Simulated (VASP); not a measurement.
# MgO (Fm-3m) in VASP: single point with PBE

Aim: the single point of MgO with PBE.

Program: VASP 6.6.1. These are calculated values, not measurements. Logs are shortened: lines on timing, memory, paths and dates and some standing lists are left out, and cuts for length are marked.

## (1) The cell of the first run

The structure is cubic, space group Fm-3m (No. 225). Conventional cell: a = 4.156 Å, b = 4.156 Å, c = 4.156 Å, α = 90.00°, β = 90.00°, γ = 90.00°. Within 2.8 Å of Mg (site symmetry m-3m) lie 6 O at 2.08 Å. O (site symmetry m-3m) has 6 Mg at 2.08 Å within 2.8 Å.

## (2) Single point, PBE

The input, INCAR:

```
  ALGO = Normal
  EDIFF = 1E-6
  ENCUT = 840
  GGA = PE
  GGA_COMPAT = F
  ISIF = 2
  ISMEAR = 0
  LASPH = T
  LCHARG = F
  LREAL = F
  LWAVE = F
  NBANDS = 15
  NELM = 120
  PREC = Accurate
  SIGMA = 0.02
```

The input, KPOINTS:

```
k-points
0
Gamma
  10 10 10
```

The input, POSCAR:

```
MgO
1.0
    0.0000000000      2.0780382926      2.0780382926
    2.0780382926      0.0000000000      2.0780382926
    2.0780382926      2.0780382926      0.0000000000
Mg O
1 1
Direct
    0.0000000000      0.0000000000      0.0000000000
    0.5000000000      0.5000000000      0.5000000000
```

Potentials or basis: VASP PAW PBE potentials, release 64 (Mg_sv, O).

Started as:

```bash
$ cat potpaw_PBE.64/Mg_sv/POTCAR potpaw_PBE.64/O/POTCAR > POTCAR
$ mpirun -np 1 vasp_std > vasp.out
```

OUTCAR:

```text
EDIFF = 1E-6
   ENCUT = 840
   GGA = PE
   ISIF = 2
   ISMEAR = 0
   LASPH = T
   LREAL = F
   NELM = 120
   PREC = Accurate

 ion  position               nearest neighbor table
   1  0.000  0.000  0.000-   2 2.08   2 2.08   2 2.08   2 2.08   2 2.08   2 2.08
   2  0.500  0.500  0.500-   1 2.08   1 2.08   1 2.08   1 2.08   1 2.08   1 2.08

  LATTYP: Found a face centered cubic cell.
 ALAT       =     4.1560765852

  Lattice vectors:

 A1 = (   0.0000000000,   2.0780382926,   2.0780382926)
 A2 = (   2.0780382926,   0.0000000000,   2.0780382926)
 A3 = (   2.0780382926,   2.0780382926,   0.0000000000)

Analysis of symmetry for initial positions (statically):
=====================================================================
 Subroutine PRICEL returns:
 Original cell was already a primitive cell.

 Routine SETGRP: Setting up the symmetry group for a
 face centered cubic supercell.

 Subroutine GETGRP returns: Found 48 space group operations
 (whereof 48 operations were pure point group operations)
 out of a pool of 48 trial point group operations.

The static configuration has the point symmetry O_h .

Analysis of symmetry for dynamics (positions and initial velocities):
=====================================================================
 Subroutine PRICEL returns:
 Original cell was already a primitive cell.

 Routine SETGRP: Setting up the symmetry group for a
 face centered cubic supercell.

 Subroutine GETGRP returns: Found 48 space group operations
 (whereof 48 operations were pure point group operations)
 out of a pool of 48 trial point group operations.

The dynamic configuration has the point symmetry O_h .

 Subroutine INISYM returns: Found 48 space group operations
 (whereof 48 operations are pure point group operations),
 and found     1 'primitive' translations

----------------------------------------------------------------------------------------

                                     Primitive cell

  volume of cell :      17.9469

  direct lattice vectors                    reciprocal lattice vectors
     0.000000000  2.078038293  2.078038293    -0.240611543  0.240611543  0.240611543
     2.078038293  0.000000000  2.078038293     0.240611543 -0.240611543  0.240611543
     2.078038293  2.078038293  0.000000000     0.240611543  0.240611543 -0.240611543

  length of vectors
     2.938789937  2.938789937  2.938789937     0.416751417  0.416751417  0.416751417

  position of ions in fractional coordinates (direct lattice)
     0.000000000  0.000000000  0.000000000
[... 83 lines left out ...]
   NFREE  =      0    steps in history (QN), initial steepest desc. (CG)
   ISIF   =      2    stress and relaxation
   ISYM   =      2    0-nonsym 1-usesym 2-fastsym
   POTIM  = 0.5000    time-step for ionic-motion
   TEBEG  =    0.0;   TEEND  =   0.0 temperature during run
   PSTRESS=    0.0 pullay stress
   NELECT =      16.0000    total number of electrons
   NUPDOWN=      -1.0000    fix difference up-down
   EMIN   =  10.00;   EMAX   =-10.00  energy-range for DOS
   EFERMI =   0.00;   METHOD = LEGACY
   ISMEAR =     0;   SIGMA  =   0.02  broadening in eV -4-tet -1-fermi 0-gaus
   EFERMI_NEDOS =   21; number of points for ismear=-14 and -15
   IALGO  =     38    algorithm
   IMIX   =      4    mixing-type and parameters
     AMIX     =   0.40;   BMIX     =  1.00
     AMIX_MAG =   1.60;   BMIX_MAG =  1.00
  volume/ion in A,a.u.               =       8.97        60.56
  Fermi-wavevector in a.u.,A,eV,Ry     =   1.575619  2.977489 33.777498  2.482576
  Thomas-Fermi vector in A             =   2.676576
   LORBIT       =      0    0 simple, 1 ext, 2 COOP (PROOUT), +10 PAW based schemes
   GGA     = PE    functional components
   LHFCALC =     F    Hartree Fock is set to
   AEXX    =    0.0000 exact exchange contribution
   IVDW    =     0    specifies the selected vdW correction
   LEPSILON=     F    determine dielectric tensor
   LRPA    =     F    only Hartree local field effects (RPA)
 non-spin polarized calculation
 Gauss-broadening in eV      SIGMA  =   0.02
  energy-cutoff  :      840.00
  volume of cell :       17.95
 maximum number of plane-waves:      1006
   NGX = 13   NGY = 13   NGZ = 13

 number of electron      15.9999997 magnetization

 Free energy of the ion-electron system (eV)
  ---------------------------------------------------
  ext. energy  EPLUGINS =         0.00000000
  ---------------------------------------------------
  free energy    TOTEN  =       -11.83405627 eV

  energy without entropy =      -11.83405627  energy(sigma->0) =      -11.83405627

 E-fermi :   3.4939     XC(G=0): -11.5951

 val. band max:        3.2101842471   @ k =   0.0000   0.0000   0.0000
 cond. band min:       8.3493420513   @ k =   0.0000   0.0000   0.0000
 fundamental gap:      5.1391578042
 Fermi energy:         3.4938809916

 k-point     1 :       0.0000    0.0000    0.0000
  band No.  band energies     occupation
      1     -68.9222      2.00000
      2     -35.6416      2.00000
      3     -35.6416      2.00000
      4     -35.6416      2.00000
      5     -14.2474      2.00000
      6       3.2102      2.00000
      7       3.2102      2.00000
      8       3.2102      2.00000
      9       8.3493      0.00000
     10      19.2437      0.00000
     11      19.2437      0.00000
     12      19.2437      0.00000
     13      23.2649      0.00000
     14      25.0917      0.00000
[... 401 lines left out ...]
      2     -35.7133      2.00000
      3     -35.6702      2.00000
      4     -35.6673      2.00000
      5     -12.9118      2.00000
      6      -0.4806      2.00000
      7       1.8558      2.00000
      8       2.0837      2.00000
      9      13.1458      0.00000
     10      13.5812      0.00000
     11      17.2678      0.00000
     12      21.9402      0.00000
     13      22.1533      0.00000
     14      28.6024      0.00000
     15      31.0274      0.00000

 [... further k-points ...]
[... 5 lines left out ...]
  --------------------------------------------------------------------------------------
  -------------------------------------------------------------------------------------
  Total        1.3618593      1.3618593      1.3618593     -0.0000000     -0.0000000      0.0000000
  in kB      121.5772157    121.5772157    121.5772157     -0.0000000     -0.0000000      0.0000000
  external PRESSURE =     121.5772157 kB  Pullay stress =       0.0000000 kB

 VOLUME and BASIS-vectors are now :
 -----------------------------------------------------------------------------
  energy-cutoff  :      840.00
  volume of cell :       17.95
      direct lattice vectors                 reciprocal lattice vectors
     0.000000000  2.078038293  2.078038293    -0.240611543  0.240611543  0.240611543
     2.078038293  0.000000000  2.078038293     0.240611543 -0.240611543  0.240611543
     2.078038293  2.078038293  0.000000000     0.240611543  0.240611543 -0.240611543

 POSITION                                       TOTAL-FORCE (eV/Angst)
 -----------------------------------------------------------------------------------
      0.00000      0.00000      0.00000         0.000000     -0.000000      0.000000
      2.07804      2.07804      2.07804        -0.000000      0.000000     -0.000000
 -----------------------------------------------------------------------------------
    total drift:                                0.000000      0.000000      0.000000

  FREE ENERGIE OF THE ION-ELECTRON SYSTEM (eV)
  ---------------------------------------------------
  free  energy   TOTEN  =       -11.8340562730 eV

  energy  without entropy=      -11.8340562730  energy(sigma->0) =      -11.83405627
```

OSZICAR:

```text
N       E                     dE             d eps       ncg     rms          rms(c)
DAV:   1     0.160842435879E+03    0.16084E+03   -0.13825E+04  1410   0.180E+03
DAV:   2    -0.770655251093E+01   -0.16855E+03   -0.15923E+03  1690   0.445E+02
DAV:   3    -0.133602087381E+02   -0.56537E+01   -0.56241E+01  1829   0.776E+01
DAV:   4    -0.134515141795E+02   -0.91305E-01   -0.91272E-01  1606   0.960E+00
DAV:   5    -0.134531378878E+02   -0.16237E-02   -0.16236E-02  1824   0.108E+00    0.860E+00
DAV:   6    -0.118546112974E+02    0.15985E+01   -0.25056E+00  1529   0.149E+01    0.275E+00
DAV:   7    -0.118441232666E+02    0.10488E-01   -0.14970E-01  1690   0.355E+00    0.170E+00
DAV:   8    -0.118352425037E+02    0.88808E-02   -0.38027E-02  1739   0.223E+00    0.356E-01
DAV:   9    -0.118338808627E+02    0.13616E-02   -0.38610E-03  1571   0.591E-01    0.100E-01
DAV:  10    -0.118340677161E+02   -0.18685E-03   -0.29486E-04  1697   0.179E-01    0.466E-02
DAV:  11    -0.118340563804E+02    0.11336E-04   -0.25378E-05  1781   0.472E-02    0.647E-03
DAV:  12    -0.118340562730E+02    0.10739E-06   -0.57043E-07  1272   0.916E-03
   1 F= -.11834056E+02 E0= -.11834056E+02  d E =-.139743E-91
```

It took 34 s on 1 thread of Intel Xeon Platinum 8259CL at 2.50GHz (Skylake/Cascade Lake), shared host; peak memory 0.16 GiB.

Results:

```yaml
Free_energy: -11.8341 eV
Pressure: 12.2 GPa
Band_gap_on_the_k_mesh: 5.14 eV
```

Levels at points of the mesh, in eV from the valence-band top:
```csv
k point,band 6,band 7,band 8,band 9,band 10,band 11
"(0.00, 0.00, 0.00)",0.00,0.00,0.00,5.14,16.03,16.03
"(0.50, 0.00, 0.00)",-4.79,-0.70,-0.70,8.16,13.08,16.75
"(0.50, 0.50, 0.00)",-4.22,-1.40,-1.40,9.17,10.45,13.54
```

Caveat: the cell stands under pressure. A hybrid or GW would open this gap; PBE tends to underestimate it.
